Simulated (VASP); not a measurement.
# Hf3N4 (I-43d) in VASP: relaxation of the atoms with PBE

Aim: the relaxation of the atoms of Hf3N4 with PBE.

All numbers are computed with VASP 6.6.1; they aren't measurements. Logs are shortened: lines on timing, memory, paths and dates and some standing lists are left out, and cuts for length are marked.

## Step 1: The cell of the first run

Symmetry: I-43d, No. 220, cubic system. The conventional cell has a = 6.745 Å, b = 6.745 Å, c = 6.745 Å, α = 90.00°, β = 90.00°, γ = 90.00°. Hf (site symmetry -4) has 8 N at 2.23 to 2.45 Å within 2.9 Å. Within 3.0 Å of N (site symmetry 3) lie 6 Hf at 2.23 to 2.45 Å and 5 N at 2.62 to 2.92 Å.

## Step 2: Relaxation of the atoms, PBE (10.96 Å³/atom)

The input, INCAR:

```
SYSTEM = Hf3N4
  ALGO = Normal
  EDIFF = 1E-7
  EDIFFG = -0.02
  ENCUT = 520
  GGA = PE
  GGA_COMPAT = .FALSE.
  IBRION = 2
  ISIF = 2
  ISMEAR = -1
  KPAR = 4
  LASPH = .TRUE.
  LCHARG = .FALSE.
  LREAL = .FALSE.
  LWAVE = .FALSE.
  NELM = 120
  NELMIN = 4
  NSW = 80
  PREC = Accurate
  SIGMA = 0.02
```

The input, KPOINTS:

```
k-points
0
G
  6 6 6
  0 0 0
```

The input, POSCAR:

```
Hf3N4
1.0
   -3.3726893884      3.3726893884      3.3726893884
    3.3726893884     -3.3726893884      3.3726893884
    3.3726893884      3.3726893884     -3.3726893884
Hf N
6 8
Direct
    0.2500000000      0.6250000000      0.3750000000
    0.3750000000      0.2500000000      0.6250000000
    0.7500000000      0.8750000000      0.1250000000
    0.1250000000      0.7500000000      0.8750000000
    0.6250000000      0.3750000000      0.2500000000
    0.8750000000      0.1250000000      0.7500000000
    0.1355620488      0.1355620488      0.1355620488
    0.8644379512      0.5000000000      0.0000000000
    0.5000000000      0.0000000000      0.3644379512
    0.0000000000      0.8644379512      0.5000000000
    0.3644379512      0.5000000000      0.0000000000
    0.6355620488      0.6355620488      0.6355620488
    0.0000000000      0.3644379512      0.5000000000
    0.5000000000      0.0000000000      0.8644379512
```

Potentials or basis: VASP PAW PBE potentials, release 64 (Hf_pv, N).

Command:

```sh
> cat potpaw_PBE.64/Hf_pv/POTCAR potpaw_PBE.64/N/POTCAR > POTCAR
> mpirun -np 4 vasp_std > vasp.out
```

OUTCAR:

```text
SYSTEM = Hf3N4
   EDIFF = 1E-7
   EDIFFG = -0.02
   ENCUT = 520
   GGA = PE
   IBRION = 2
   ISIF = 2
   ISMEAR = -1
   LASPH = .TRUE.
   LREAL = .FALSE.
   NELM = 120
   NELMIN = 4
   NSW = 80
   PREC = Accurate

 ion  position               nearest neighbor table
   1  0.250  0.625  0.375-   8 2.23   9 2.23  12 2.23  13 2.23  11 2.45   7 2.45  10 2.45  14 2.45
                             5 3.15   6 3.15   4 3.15   4 3.15   6 3.15   5 3.15   2 3.15   2 3.15
   2  0.375  0.250  0.625-   9 2.23  10 2.23  11 2.23  12 2.23   7 2.45   8 2.45  13 2.45  14 2.45
                             3 3.15   5 3.15   5 3.15   6 3.15   6 3.15   3 3.15   1 3.15   1 3.15
   3  0.750  0.875  0.125-  10 2.23  11 2.23  14 2.23   7 2.23   9 2.45  12 2.45  13 2.45   8 2.45
                             2 3.15   6 3.15   5 3.15   6 3.15   5 3.15   2 3.15   4 3.15   4 3.15
   4  0.125  0.750  0.875-   7 2.23  13 2.23  14 2.23   8 2.23  11 2.45  12 2.45   9 2.45  10 2.45
                             6 3.15   5 3.15   1 3.15   1 3.15   6 3.15   5 3.15   3 3.15   3 3.15
   5  0.625  0.375  0.250-  11 2.23  12 2.23  13 2.23  14 2.23   8 2.45   9 2.45   7 2.45  10 2.45
                             2 3.15   3 3.15   1 3.15   4 3.15   1 3.15   2 3.15   3 3.15   4 3.15
   6  0.875  0.125  0.750-   7 2.23   8 2.23   9 2.23  10 2.23  12 2.45  13 2.45  14 2.45  11 2.45
                             3 3.15   4 3.15   4 3.15   1 3.15   2 3.15   3 3.15   2 3.15   1 3.15
   7  0.136  0.136  0.136-   4 2.23   6 2.23   3 2.23   2 2.45   5 2.45   1 2.45
   8  0.864  0.500  0.000-   1 2.23   6 2.23   4 2.23   2 2.45   5 2.45   3 2.45
   9  0.500  0.000  0.364-   1 2.23   2 2.23   6 2.23   4 2.45   5 2.45   3 2.45
  10  0.000  0.864  0.500-   2 2.23   3 2.23   6 2.23   4 2.45   1 2.45   5 2.45
  11  0.364  0.500  0.000-   2 2.23   3 2.23   5 2.23   4 2.45   1 2.45   6 2.45
  12  0.636  0.636  0.636-   1 2.23   5 2.23   2 2.23   4 2.45   3 2.45   6 2.45
  13  0.000  0.364  0.500-   4 2.23   5 2.23   1 2.23   2 2.45   3 2.45   6 2.45
  14  0.500  0.000  0.864-   3 2.23   4 2.23   5 2.23   2 2.45   1 2.45   6 2.45

  LATTYP: Found a body centered cubic cell.
 ALAT       =     6.7453787768

  Lattice vectors:

 A1 = (  -3.3726893884,   3.3726893884,   3.3726893884)
 A2 = (   3.3726893884,  -3.3726893884,   3.3726893884)
 A3 = (   3.3726893884,   3.3726893884,  -3.3726893884)

Analysis of symmetry for initial positions (statically):
=====================================================================
 Subroutine PRICEL returns:
 Original cell was already a primitive cell.

 Routine SETGRP: Setting up the symmetry group for a
 body centered cubic supercell.

 Subroutine GETGRP returns: Found 24 space group operations
 (whereof  3 operations were pure point group operations)
 out of a pool of 48 trial point group operations.

The static configuration has the point symmetry C_3 .
 The point group associated with its full space group is T_d .

Analysis of symmetry for dynamics (positions and initial velocities):
=====================================================================
 Subroutine PRICEL returns:
 Original cell was already a primitive cell.

 Routine SETGRP: Setting up the symmetry group for a
 body centered cubic supercell.

 Subroutine GETGRP returns: Found 24 space group operations
 (whereof  3 operations were pure point group operations)
 out of a pool of 48 trial point group operations.

The dynamic configuration has the point symmetry C_3 .
 The point group associated with its full space group is T_d .

 Subroutine INISYM returns: Found 24 space group operations
 (whereof  3 operations are pure point group operations),
 and found     1 'primitive' translations

----------------------------------------------------------------------------------------

                                     Primitive cell

  volume of cell :     153.4578

  direct lattice vectors                    reciprocal lattice vectors
    -3.372689388  3.372689388  3.372689388     0.000000000  0.148249644  0.148249644
     3.372689388 -3.372689388  3.372689388     0.148249644  0.000000000  0.148249644
     3.372689388  3.372689388 -3.372689388     0.148249644  0.148249644  0.000000000

  length of vectors
     5.841669379  5.841669379  5.841669379     0.209656657  0.209656657  0.209656657

  position of ions in fractional coordinates (direct lattice)
     0.250000000  0.625000000  0.375000000
     0.375000000  0.250000000  0.625000000
     0.750000000  0.875000000  0.125000000
     0.125000000  0.750000000  0.875000000
     0.625000000  0.375000000  0.250000000
     0.875000000  0.125000000  0.750000000
     0.135562049  0.135562049  0.135562049
     0.864437951  0.500000000  0.000000000
     0.500000000  0.000000000  0.364437951
     0.000000000  0.864437951  0.500000000
     0.364437951  0.500000000  0.000000000
     0.635562049  0.635562049  0.635562049
     0.000000000  0.364437951  0.500000000
     0.500000000  0.000000000  0.864437951

  ion indices of the primitive-cell ions
   primitive index   ion index
                 1           1
                 2           2
                 3           3
                 4           4
                 5           5
                 6           6
                 7           7
                 8           8
                 9           9
                10          10
                11          11
                12          12
                13          13
                14          14

----------------------------------------------------------------------------------------

 KPOINTS: k-points

Automatic generation of k-mesh.
 Grid dimensions read from file:
 generate k-points for:    6    6    6

 Generating k-lattice:

  Cartesian coordinates                     Fractional coordinates (reciprocal lattice)
     0.000000000  0.024708274  0.024708274     0.166666667  0.000000000  0.000000000
     0.024708274  0.000000000  0.024708274     0.000000000  0.166666667  0.000000000
     0.024708274  0.024708274  0.000000000     0.000000000  0.000000000  0.166666667

  Length of vectors
     0.034942776  0.034942776  0.034942776

  Shift w.r.t. Gamma in fractional coordinates (k-lattice)
     0.000000000  0.000000000  0.000000000

 Subroutine IBZKPT returns following result:
 ===========================================

 Found     16 irreducible k-points:

 Following reciprocal coordinates:
            Coordinates               Weight
  0.000000  0.000000  0.000000      1.000000
  0.166667  0.000000  0.000000     12.000000
  0.333333  0.000000  0.000000     12.000000
  0.500000  0.000000  0.000000      6.000000
  0.166667  0.166667  0.000000     24.000000
  0.333333  0.166667 -0.000000     48.000000
[... 8 lines left out ...]
  0.500000  0.500000  0.333333     12.000000
  0.500000  0.500000  0.500000      1.000000
   k-points           NKPTS =     16   k-points in BZ     NKDIM =     16   number of bands    NBANDS=     60
   number of dos      NEDOS =    301   number of ions     NIONS =     14
   total plane-waves  NPLWV = 110592
   dimension x,y,z NGX =    48 NGY =   48 NGZ =   48
   dimension x,y,z NGXF=    96 NGYF=   96 NGZF=   96
   ions per type =               6   8
   NGX,Y,Z   is equivalent  to a cutoff of  13.66, 13.66, 13.66 a.u.
   NGXF,Y,Z  is equivalent  to a cutoff of  27.32, 27.32, 27.32 a.u.
 SYSTEM =  Hf3N4
   PREC   = accura    normal or accurate (medium, high low for compatibility)
   ISTART =      0    job   : 0-new  1-cont  2-samecut
   ICHARG =      2    charge: 1-file 2-atom 10-const
   ISPIN  =      1    spin polarized calculation?
   LNONCOLLINEAR =      F non collinear calculations
   LSORBIT =      F    spin-orbit coupling
   LASPH  =      T    aspherical Exc in radial PAW
   ENCUT  =  520.0 eV  38.22 Ry    6.18 a.u.  10.86 10.86 10.86*2*pi/ulx,y,z
   NELM   =    120;   NELMIN=  4; NELMDL= -5     # of ELM steps
   EDIFF  = 0.1E-06   stopping-criterion for ELM
   LREAL  =      F    real-space projection
   EDIFFG = -.2E-01   stopping-criterion for IOM
   NSW    =     80    number of steps for IOM
   IBRION =      2    ionic relax: 0-MD 1-quasi-New 2-CG
   NFREE  =      1    steps in history (QN), initial steepest desc. (CG)
   ISIF   =      2    stress and relaxation
   ISYM   =      2    0-nonsym 1-usesym 2-fastsym
   POTIM  = 0.5000    time-step for ionic-motion
   TEBEG  =    0.0;   TEEND  =   0.0 temperature during run
   PSTRESS=    0.0 pullay stress
   NELECT =     100.0000    total number of electrons
   NUPDOWN=      -1.0000    fix difference up-down
   EMIN   =  10.00;   EMAX   =-10.00  energy-range for DOS
   EFERMI =   0.00;   METHOD = LEGACY
   ISMEAR =    -1;   SIGMA  =   0.02  broadening in eV -4-tet -1-fermi 0-gaus
   EFERMI_NEDOS =   21; number of points for ismear=-14 and -15
   IALGO  =     38    algorithm
   IMIX   =      4    mixing-type and parameters
     AMIX     =   0.40;   BMIX     =  1.00
     AMIX_MAG =   1.60;   BMIX_MAG =  1.00
  volume/ion in A,a.u.               =      10.96        73.97
  Fermi-wavevector in a.u.,A,eV,Ry     =   1.419314  2.682115 27.408287  2.014452
  Thomas-Fermi vector in A             =   2.540348
   LORBIT       =      0    0 simple, 1 ext, 2 COOP (PROOUT), +10 PAW based schemes
   GGA     = PE    functional components
   LHFCALC =     F    Hartree Fock is set to
   AEXX    =    0.0000 exact exchange contribution
   IVDW    =     0    specifies the selected vdW correction
   LEPSILON=     F    determine dielectric tensor
   LRPA    =     F    only Hartree local field effects (RPA)
 conjugate gradient relaxation of ions
 non-spin polarized calculation
  energy-cutoff  :      520.00
  volume of cell :      153.46
 maximum number of plane-waves:      4196
 NGX is ok and might be reduce to    48

--------------------------------------- Ionic step        1  -------------------------------------------

 number of electron     100.0000008 magnetization

 Free energy of the ion-electron system (eV)
  ---------------------------------------------------
  ext. energy  EPLUGINS =         0.00000000
  ---------------------------------------------------
  free energy    TOTEN  =      -148.58102530 eV

  energy without entropy =     -148.58102530  energy(sigma->0) =     -148.58102530

------------------------ aborting loop because EDIFF is reached ----------------------------------------

  FORCE on cell =-STRESS in cart. coord.  units (eV):
  Direction    XX          YY          ZZ          XY          YZ          ZX
  --------------------------------------------------------------------------------------
  -------------------------------------------------------------------------------------
  Total       -4.5422384     -4.5422384     -4.5422384      0.0000000      0.0000000     -0.0000000
  in kB      -47.4232680    -47.4232680    -47.4232680      0.0000000      0.0000000     -0.0000000
  external PRESSURE =     -47.4232680 kB  Pullay stress =       0.0000000 kB
[... 81 lines left out ...]
  energy  without entropy=     -148.5882647996  energy(sigma->0) =     -148.58826480

--------------------------------------- Ionic step        3  -------------------------------------------

 number of electron      99.9999996 magnetization

 Free energy of the ion-electron system (eV)
  ---------------------------------------------------
  ext. energy  EPLUGINS =         0.00000000
  ---------------------------------------------------
  free energy    TOTEN  =      -148.59894628 eV

  energy without entropy =     -148.59894628  energy(sigma->0) =     -148.59894628

 E-fermi :   6.9326     XC(G=0): -12.6635

 val. band max:        6.5389196377   @ k =   0.0000   0.0000   0.0000
 cond. band min:       7.5654636410   @ k =   0.0000   0.0000   0.0000
 fundamental gap:      1.0265440034
 Fermi energy:         6.9325526957

 k-point     1 :       0.0000    0.0000    0.0000
  band No.  band energies     occupation
      1     -24.2262      2.00000
      2     -24.2262      2.00000
      3     -24.2262      2.00000
      4     -24.1391      2.00000
      5     -24.1358      2.00000
      6     -24.1358      2.00000
[... 1038 lines left out ...]
  FREE ENERGIE OF THE ION-ELECTRON SYSTEM (eV)
  ---------------------------------------------------
  free  energy   TOTEN  =      -148.5989462808 eV

  energy  without entropy=     -148.5989462808  energy(sigma->0) =     -148.59894628

 reached required accuracy - stopping structural energy minimisation
```

It took 3.1 min on 4 MPI ranks of Intel Xeon Platinum 8259CL at 2.50GHz (Skylake/Cascade Lake), shared host; peak memory 0.4 GiB.

What came out:

```yaml
Free_energy: -148.5989 eV
Energy_gained_by_relaxing: 1.3 meV/atom
Ionic_steps: 3
Pressure_after_relaxing: -3.4 GPa
Largest_force_after_relaxing: 0.018 eV/Å
Band_gap_on_the_k_mesh: 1.03 eV
```

Forces on the atoms (eV/Å):
```
Hf   0.000  0.000  0.000
Hf   0.000  0.000  0.000
Hf   0.000  0.000  0.000
Hf   0.000  0.000  0.000
Hf   0.000  0.000  0.000
Hf   0.000  0.000  0.000
N   -0.010 -0.010 -0.010
N   -0.010  0.010  0.010
N    0.010  0.010 -0.010
N    0.010 -0.010  0.010
N   -0.010  0.010  0.010
N   -0.010 -0.010 -0.010
N    0.010 -0.010  0.010
N    0.010  0.010 -0.010
```

The path:
| step | energy change (eV) | largest force (eV/Å) | pressure (GPa) |
| --- | --- | --- | --- |
| 1 | 0.0000 | 0.1452 | -4.74 |
| 2 | -0.0072 | 0.1126 | -4.41 |
| 3 | -0.0179 | 0.0177 | -3.36 |

Final structure:
```yaml
crystal:
  lattice:
    - [-3.37269, 3.37269, 3.37269]
    - [3.37269, -3.37269, 3.37269]
    - [3.37269, 3.37269, -3.37269]
  atoms:
    - { symbol: Hf, position: [0.25000, 0.62500, 0.37500] }
    - { symbol: Hf, position: [0.37500, 0.25000, 0.62500] }
    - { symbol: Hf, position: [0.75000, 0.87500, 0.12500] }
    - { symbol: Hf, position: [0.12500, 0.75000, 0.87500] }
    - { symbol: Hf, position: [0.62500, 0.37500, 0.25000] }
    - { symbol: Hf, position: [0.87500, 0.12500, 0.75000] }
    - { symbol: N, position: [0.13086, 0.13086, 0.13086] }
    - { symbol: N, position: [0.86914, 0.50000, 0.00000] }
    - { symbol: N, position: [0.50000, 0.00000, 0.36914] }
    - { symbol: N, position: [0.00000, 0.86914, 0.50000] }
    - { symbol: N, position: [0.36914, 0.50000, 0.00000] }
    - { symbol: N, position: [0.63086, 0.63086, 0.63086] }
    - { symbol: N, position: [0.00000, 0.36914, 0.50000] }
    - { symbol: N, position: [0.50000, 0.00000, 0.86914] }
```

Levels at points of the mesh, in eV from the valence-band top:
| k point | band 48 | band 49 | band 50 | band 51 | band 52 | band 53 |
| --- | --- | --- | --- | --- | --- | --- |
| (0.00, 0.00, 0.00) | 0.00 | 0.00 | 0.00 | 1.03 | 1.03 | 1.76 |
| (0.50, 0.00, 0.00) | -1.60 | -0.85 | -0.85 | 2.51 | 2.51 | 2.61 |
| (0.50, 0.50, 0.50) | -0.57 | -0.57 | -0.57 | 3.66 | 3.66 | 3.66 |

Caveat: spin-orbit coupling is left out, which moves the levels of the heavy elements. A k mesh can miss the band edges.
